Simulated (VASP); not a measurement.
# C in VASP: single point with PBE+D3(BJ)

Aim: the single point of C with PBE+D3(BJ).

Everything below comes from runs of VASP 6.6.1. Logs are shortened: lines on timing, memory, paths and dates and some standing lists are left out, and cuts for length are marked.

## Step 1: The cell of the first run

The cell holds a slab with vacuum, 4 atoms: a = 2.466 Å, b = 2.466 Å, c = 17.500 Å, α = 90.00°, β = 90.00°, γ = 120.00°.

## Step 2: Single point, PBE+D3(BJ) (layers slid over each other)

Contents of INCAR:

```
PREC = Accurate ; ENCUT = 520
EDIFF = 1E-6 ; ISMEAR = 0
SIGMA = 0.1 ; LREAL = False
LASPH = True ; NELM = 120
ALGO = Normal ; ISIF = 2
LWAVE = False ; LCHARG = True
LDIPOL = True ; IDIPOL = 3
DIPOL = 0.5 0.5 0.343 ; GGA = PE
IVDW = 12 ; LELF = True
LVHAR = True ; LVACPOTAV = True
NBANDS = 16 ; GGA_COMPAT = False
NELMDL = -8
```

Contents of KPOINTS:

```
Automatic mesh
0
Gamma
  15 15 1
```

Contents of POSCAR:

```
C
1.0
    2.4657005876      0.0000000000      0.0000000000
   -1.2328502938      2.1353593470      0.0000000000
    0.0000000000      0.0000000000     17.5000000000
C
4
Direct
    0.3333333333      0.6666666667      0.2571428571
    0.6666666667      0.3333333333      0.2571428571
    0.6666666667      1.3333333333      0.4291428571
    0.3333333333      1.6666666667      0.4291428571
```

Potentials or basis: VASP PAW PBE potentials, release 64 (C).

Run with:

```bash
$ cat potpaw_PBE.64/C/POTCAR > POTCAR
$ mpirun -np 1 vasp_std > vasp.out
```

OUTCAR:

```text
PREC = Accurate
   ENCUT = 520
   EDIFF = 1E-6
   ISMEAR = 0
   LREAL = False
   LASPH = True
   NELM = 120
   ISIF = 2
   GGA = PE
   IVDW = 12
   NELMDL = -8
 IVDW          = 12

 ion  position               nearest neighbor table
   1  0.333  0.667  0.257-   2 1.42   2 1.42   2 1.42
   2  0.667  0.333  0.257-   1 1.42   1 1.42   1 1.42
   3  0.667  0.333  0.429-   4 1.42   4 1.42   4 1.42
   4  0.333  0.667  0.429-   3 1.42   3 1.42   3 1.42

  LATTYP: Found a hexagonal cell.
 ALAT       =     2.4657005876
 C/A-ratio  =     7.0973743073

  Lattice vectors:

 A1 = (   2.4657005876,   0.0000000000,   0.0000000000)
 A2 = (  -1.2328502938,   2.1353593470,   0.0000000000)
 A3 = (   0.0000000000,   0.0000000000,  17.5000000000)

Analysis of symmetry for initial positions (statically):
=====================================================================
 Subroutine PRICEL returns:
 Original cell was already a primitive cell.

 Routine SETGRP: Setting up the symmetry group for a
 hexagonal supercell.

 Subroutine GETGRP returns: Found 24 space group operations
 (whereof 12 operations were pure point group operations)
 out of a pool of 24 trial point group operations.

The static configuration has the point symmetry C_6v.
 The point group associated with its full space group is D_6h.

Analysis of symmetry for dynamics (positions and initial velocities):
=====================================================================
 Subroutine PRICEL returns:
 Original cell was already a primitive cell.

 Routine SETGRP: Setting up the symmetry group for a
 hexagonal supercell.

 Subroutine GETGRP returns: Found 24 space group operations
 (whereof 12 operations were pure point group operations)
 out of a pool of 24 trial point group operations.

The dynamic configuration has the point symmetry C_6v.
 The point group associated with its full space group is D_6h.

 Subroutine INISYM returns: Found 24 space group operations
 (whereof 12 operations are pure point group operations),
 and found     1 'primitive' translations

----------------------------------------------------------------------------------------

                                     Primitive cell

  volume of cell :      92.1402

  direct lattice vectors                    reciprocal lattice vectors
     2.465700588  0.000000000  0.000000000     0.405564246  0.234152627  0.000000000
    -1.232850294  2.135359347  0.000000000     0.000000000  0.468305253  0.000000000
     0.000000000  0.000000000 17.500000000     0.000000000  0.000000000  0.057142857

  length of vectors
     2.465700588  2.465700588 17.500000000     0.468305253  0.468305253  0.057142857

  position of ions in fractional coordinates (direct lattice)
     0.333333333  0.666666667  0.257142857
     0.666666667  0.333333333  0.257142857
     0.666666667  0.333333333  0.429142857
     0.333333333  0.666666667  0.429142857

  ion indices of the primitive-cell ions
   primitive index   ion index
                 1           1
                 2           2
                 3           3
                 4           4

----------------------------------------------------------------------------------------

 KPOINTS: Automatic mesh

Automatic generation of k-mesh.
 Grid dimensions read from file:
 generate k-points for:   15   15    1

 Generating k-lattice:

  Cartesian coordinates                     Fractional coordinates (reciprocal lattice)
     0.027037616  0.015610175  0.000000000     0.066666667  0.000000000  0.000000000
     0.000000000  0.031220350  0.000000000     0.000000000  0.066666667  0.000000000
     0.000000000  0.000000000  0.057142857     0.000000000  0.000000000  1.000000000

  Length of vectors
     0.031220350  0.031220350  0.057142857

  Shift w.r.t. Gamma in fractional coordinates (k-lattice)
     0.000000000  0.000000000  0.000000000

 Subroutine IBZKPT returns following result:
 ===========================================

 Found     27 irreducible k-points:

 Following reciprocal coordinates:
            Coordinates               Weight
  0.000000  0.000000  0.000000      1.000000
  0.066667  0.000000  0.000000      6.000000
  0.133333  0.000000  0.000000      6.000000
  0.200000  0.000000  0.000000      6.000000
  0.266667  0.000000  0.000000      6.000000
  0.333333  0.000000  0.000000      6.000000
[... 16 lines left out ...]
  0.333333  0.200000  0.000000     12.000000
  0.400000  0.200000  0.000000      6.000000
 [... further k-points ...]
   k-points           NKPTS =     27   k-points in BZ     NKDIM =     27   number of bands    NBANDS=     16
   number of dos      NEDOS =    301   number of ions     NIONS =      4
   total plane-waves  NPLWV =  45360
   dimension x,y,z NGX =    18 NGY =   18 NGZ =  140
   dimension x,y,z NGXF=    36 NGYF=   36 NGZF=  280
   ions per type =               4
   NGX,Y,Z   is equivalent  to a cutoff of  12.14, 12.14, 13.30 a.u.
   NGXF,Y,Z  is equivalent  to a cutoff of  24.27, 24.27, 26.60 a.u.
 SYSTEM =  unknown system
   PREC   = accura    normal or accurate (medium, high low for compatibility)
   ISTART =      0    job   : 0-new  1-cont  2-samecut
   ICHARG =      2    charge: 1-file 2-atom 10-const
   ISPIN  =      1    spin polarized calculation?
   LNONCOLLINEAR =      F non collinear calculations
   LSORBIT =      F    spin-orbit coupling
   LASPH  =      T    aspherical Exc in radial PAW
   ENCUT  =  520.0 eV  38.22 Ry    6.18 a.u.   4.58  4.58 32.54*2*pi/ulx,y,z
   NELM   =    120;   NELMIN=  2; NELMDL= -8     # of ELM steps
   EDIFF  = 0.1E-05   stopping-criterion for ELM
   LREAL  =      F    real-space projection
   EDIFFG = 0.1E-04   stopping-criterion for IOM
   NSW    =      0    number of steps for IOM
   IBRION =     -1    ionic relax: 0-MD 1-quasi-New 2-CG
   NFREE  =      0    steps in history (QN), initial steepest desc. (CG)
   ISIF   =      2    stress and relaxation
   ISYM   =      2    0-nonsym 1-usesym 2-fastsym
   POTIM  = 0.5000    time-step for ionic-motion
   TEBEG  =    0.0;   TEEND  =   0.0 temperature during run
   PSTRESS=    0.0 pullay stress
   NELECT =      16.0000    total number of electrons
   NUPDOWN=      -1.0000    fix difference up-down
   EMIN   =  10.00;   EMAX   =-10.00  energy-range for DOS
   EFERMI =   0.00;   METHOD = LEGACY
   ISMEAR =     0;   SIGMA  =   0.10  broadening in eV -4-tet -1-fermi 0-gaus
   EFERMI_NEDOS =   21; number of points for ismear=-14 and -15
   IALGO  =     38    algorithm
   IMIX   =      4    mixing-type and parameters
     AMIX     =   0.40;   BMIX     =  1.00
     AMIX_MAG =   1.60;   BMIX_MAG =  1.00
  volume/ion in A,a.u.               =      23.04       155.45
  Fermi-wavevector in a.u.,A,eV,Ry     =   0.913338  1.725959 11.349803  0.834187
  Thomas-Fermi vector in A             =   2.037838
   LORBIT       =      0    0 simple, 1 ext, 2 COOP (PROOUT), +10 PAW based schemes
   GGA     = PE    functional components
   LHFCALC =     F    Hartree Fock is set to
   AEXX    =    0.0000 exact exchange contribution
   IVDW    =    12    specifies the selected vdW correction
   LEPSILON=     F    determine dielectric tensor
   LRPA    =     F    only Hartree local field effects (RPA)
 non-spin polarized calculation
 Gauss-broadening in eV      SIGMA  =   0.10
  energy-cutoff  :      520.00
  volume of cell :       92.14
 maximum number of plane-waves:      2521
   NGX =  9   NGY =  9   NGZ = 65

 dipolmoment           0.000000      0.000000      0.000001 electrons x Angstroem

 number of electron      15.9999997 magnetization

 dipolmoment           0.000000      0.000000     -0.000000 electrons x Angstroem

 Free energy of the ion-electron system (eV)
  ---------------------------------------------------
  ext. energy  EPLUGINS =         0.00000000
  ---------------------------------------------------
  free energy    TOTEN  =       -36.72129548 eV

  energy without entropy =      -36.72129548  energy(sigma->0) =      -36.72129548

 E-fermi :  -0.8693     XC(G=0):  -4.3558

 val. band max:       -1.3137138608   @ k =   0.3333   0.2667   0.0000
 cond. band min:      -0.4339067224   @ k =   0.3333   0.2667   0.0000
 fundamental gap:      0.8798071384
 Fermi energy:        -0.8692659766

 k-point     1 :       0.0000    0.0000    0.0000
  band No.  band energies     occupation
      1     -20.5690      2.00000
      2     -20.2300      2.00000
      3      -9.2737      2.00000
      4      -7.6385      2.00000
      5      -3.9261      2.00000
      6      -3.9261      2.00000
[... 8 lines left out ...]
     15       7.3823      0.00000
     16       7.5107      0.00000

 k-point     2 :       0.0667    0.0000    0.0000
  band No.  band energies     occupation
      1     -20.4629      2.00000
      2     -20.1257      2.00000
      3      -9.1466      2.00000
      4      -7.5160      2.00000
      5      -4.3560      2.00000
      6      -4.2927      2.00000
[... 8 lines left out ...]
     15       7.5679      0.00000
     16       7.8348      0.00000

 k-point     3 :       0.1333    0.0000    0.0000
  band No.  band energies     occupation
      1     -20.1455      2.00000
      2     -19.8137      2.00000
      3      -8.7670      2.00000
      4      -7.1508      2.00000
      5      -5.4969      2.00000
      6      -5.4104      2.00000
[... 8 lines left out ...]
     15       7.6067      0.00000
     16       8.8285      0.00000
[... 362 lines left out ...]
 k-point    23 :       0.3333    0.2000    0.0000
  band No.  band energies     occupation
      1     -15.6005      2.00000
      2     -15.3407      2.00000
      3     -12.6172      2.00000
      4     -12.4139      2.00000
      5      -9.6436      2.00000
      6      -9.5076      2.00000
[... 8 lines left out ...]
     15      10.2686      0.00000
     16      11.0412      0.00000

 k-point    24 :       0.4000    0.2000    0.0000
  band No.  band energies     occupation
      1     -14.6695      2.00000
      2     -14.4170      2.00000
      3     -13.6584      2.00000
      4     -13.4460      2.00000
      5      -9.7771      2.00000
      6      -9.6396      2.00000
[... 8 lines left out ...]
     15      11.1338      0.00000
     16      11.4147      0.00000

 [... further k-points ...]

------------------------ aborting loop because EDIFF is reached ----------------------------------------

 Edisp (eV)   -0.51494

 E8    (eV) :    -0.1558

  FORCE on cell =-STRESS in cart. coord.  units (eV):
  Direction    XX          YY          ZZ          XY          YZ          ZX
  --------------------------------------------------------------------------------------
  -------------------------------------------------------------------------------------
  Total      -0.10225    -0.10225     1.57002    -0.00000     0.00000     0.00000
  in kB      -1.77791    -1.77791    27.30026    -0.00000     0.00000     0.00000
  external pressure =        7.91 kB  Pullay stress =        0.00 kB

 VOLUME and BASIS-vectors are now :
 -----------------------------------------------------------------------------
  energy-cutoff  :      520.00
  volume of cell :       92.14
      direct lattice vectors                 reciprocal lattice vectors
     2.465700588  0.000000000  0.000000000     0.405564246  0.234152627  0.000000000
    -1.232850294  2.135359347  0.000000000     0.000000000  0.468305253  0.000000000
     0.000000000  0.000000000 17.500000000     0.000000000  0.000000000  0.057142857

 POSITION                                       TOTAL-FORCE (eV/Angst)
 -----------------------------------------------------------------------------------
     -0.00000      1.42357      4.50000         0.000000     -0.000000     -0.264862
      1.23285      0.71179      4.50000        -0.000000      0.000000     -0.264862
      1.23285      0.71179      7.51000        -0.000000      0.000000      0.264862
     -0.00000      1.42357      7.51000         0.000000     -0.000000      0.264862
 -----------------------------------------------------------------------------------
    total drift:                                0.000000      0.000000     -0.000007

  FREE ENERGIE OF THE ION-ELECTRON SYSTEM (eV)
  ---------------------------------------------------
  free  energy   TOTEN  =       -37.2362308117 eV

  energy  without entropy=      -37.2362308116  energy(sigma->0) =      -37.23623081

 vacuum level on the upper side and lower side of the slab         3.470         3.470
```

Run time: 100 s. Hardware: 1 thread of Intel Xeon (Emerald Rapids), shared host; peak memory 0.21 GiB.

Results:

```yaml
Free_energy: -37.2362 eV
Largest_force: 0.265 eV/Å
Dispersion_energy_per_atom: -0.129 eV
```

Forces on the atoms (eV/Å):
```
C    0.000  0.000 -0.265
C    0.000  0.000 -0.265
C    0.000  0.000  0.265
C    0.000  0.000  0.265
```

Caveat: the cell differs from its parent crystal (layers slid over each other).
